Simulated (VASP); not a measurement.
Ca7MoF16 (a cell with a defect), 24 atoms in the cell. The cell holds a defect, 24 atoms: a = 10.843 Å, b = 5.421 Å, c = 5.421 Å, α = 90.00°, β = 90.00°, γ = 90.00°. 

```yaml
Program: VASP 6.6.1
Task: single point
Functional: PBEsol
Potentials_or_basis: VASP PAW PBE potentials, release 64 (F, Ca_sv, Mo_sv)
Cutoff: 520 eV
k_mesh: 1 × 1 × 1, shifted
Occupations: methfessel-paxton, width 0.05 eV
Spin: no spin polarisation
Dipole_correction: no
Charge: 1
Further_INCAR_settings: ALGO = Normal; EDIFF = 1e-06; NBANDS = 116; ISYM = 0; NELECT = 195.0
```

Potentials or basis: VASP PAW PBE potentials, release 64 (F, Ca_sv, Mo_sv).

The run is started by

```bash
$ cat potpaw_PBE.64/F/POTCAR potpaw_PBE.64/Ca_sv/POTCAR potpaw_PBE.64/Mo_sv/POTCAR > POTCAR
$ mpirun -np 1 vasp_std > vasp.out
```

Hardware: 1 thread of Intel Xeon 8259CL, on a shared host.

**Question.** Estimate the wall time of this run.

**Answer.** It took 11 min on 1 thread of Intel Xeon 8259CL, with other jobs on the host, peak memory 0.4 GiB. Counts: scf iterations 26, k points 4.
